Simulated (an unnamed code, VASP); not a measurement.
Given: the input of a run of the unnamed code on CrN2.

input.yaml

```yaml
crystal:
  lattice:
    - [3.901786, 0.0, 0.0]
    - [0.0, 4.809512, 0.0]
    - [0.0, 0.0, 2.78417]
  atoms:
    - { symbol: Cr, position: [0.0, 0.0, 0.0], spin: 1.5 }
    - { symbol: Cr, position: [0.5, 0.5, 0.5], spin: 1.5 }
    - { symbol: "N", position: [0.86617, 0.588775, 0.0] }
    - { symbol: "N", position: [0.13383, 0.411225, 0.0] }
    - { symbol: "N", position: [0.36617, 0.911225, 0.5] }
    - { symbol: "N", position: [0.63383, 0.088775, 0.5] }
hamiltonian:
  xc: pbesol
  pseudopotentials: { kind: paw }
magnetization:
  spin_polarized: true
  initial_magnetization: 3.0
  spin_locking: { lock_magnetization: hard }
kpoints:
  mp_grid: { grid: [6, 5, 8] }
scf:
  occupations: { method: fermi_dirac, width: 0.05 }
  lower_state_search: "off"
output:
  forces: true
  stress: true
  eigenvalues: true
```

Potentials or basis: unnamed-code PAW.

Run with:

```sh
$ dft run input.yaml --threads 2 --pin off --max-ram 5632MiB --backend cpu --events-out ev --progress --plain --runs-dir out
```

Task: Set up the same calculation for VASP 6.6.1. Potentials there: VASP PAW PBE potentials, release 64 (Cr_sv, N).

Result: As run (the cutoff follows the program's own potentials):

File INCAR:

```
SYSTEM = CrN2
  PREC = Accurate
  ENCUT = 700
  EDIFF = 1E-6
  ISMEAR = -1
  SIGMA = 0.05
  LREAL = .False.
  LASPH = .True.
  NELM = 200
  ALGO = Normal
  ISIF = 2
  LWAVE = .False.
  LCHARG = .False.
  ISPIN = 2
  MAGMOM = 1.5 1.5 0 0 0 0
  LORBIT = 11
  NUPDOWN = 3.0
  LMAXMIX = 4
  GGA = PS
  NBANDS = 37
  GGA_COMPAT = .False.
```

Contents of KPOINTS:

```
regular mesh
0
Gamma
  6 5 8
  0 0 0
```

The input POSCAR:

```
CrN2
1.0
    3.9017860000      0.0000000000      0.0000000000
    0.0000000000      4.8095120000      0.0000000000
    0.0000000000      0.0000000000      2.7841700000
Cr N
2 4
Direct
    0.0000000000      0.0000000000      0.0000000000
    0.5000000000      0.5000000000      0.5000000000
    0.8661700000      0.5887750000      0.0000000000
    0.1338300000      0.4112250000      0.0000000000
    0.3661700000      0.9112250000      0.5000000000
    0.6338300000      0.0887750000      0.5000000000
```

Potentials or basis: VASP PAW PBE potentials, release 64 (Cr_sv, N).

Run with:

```sh
$ cat potpaw_PBE.64/Cr_sv/POTCAR potpaw_PBE.64/N/POTCAR > POTCAR
$ mpirun -np 1 vasp_std > vasp.out
```

Both were run:

|  | VASP | unnamed code | unnamed code less VASP |
| --- | --- | --- | --- |
| pressure (GPa) | -13.5 | -13.1 | +0.43 |
| traceless stress, the component that is largest in VASP (GPa) | 2.53 | 2.17 | -0.364 |
| rms of the force components (eV/Å) | 0.090 | 0.018 | -0.0714 |
| net moment per atom (μB) | 0.50 | 0.50 | 0.000 |
| size of the moment on the site where the two differ most (μB) | 1.56 | 1.45 | -0.113 |

VASP's potentials were made for PBE, not for PBEsol. Site moments also hang on the region over which each program counts them. Atom by atom the forces differ by 0.077 eV/Å (rms over components). The functional is the same, so the differences come from potentials, cutoffs and numerics.

Time and hardware:

- unnamed code: 9.5 s of wall time on 2 threads of an Arm Neoverse V1, started by `dft run input.yaml --threads 2 --pin off --max-ram 5632MiB --backend cpu --events-out ev --progress --plain --runs-dir out`.

Each time is that of a single run on a host shared with other jobs, which can slow it. A time includes anything else that the run computed. The unnamed code was a development build.
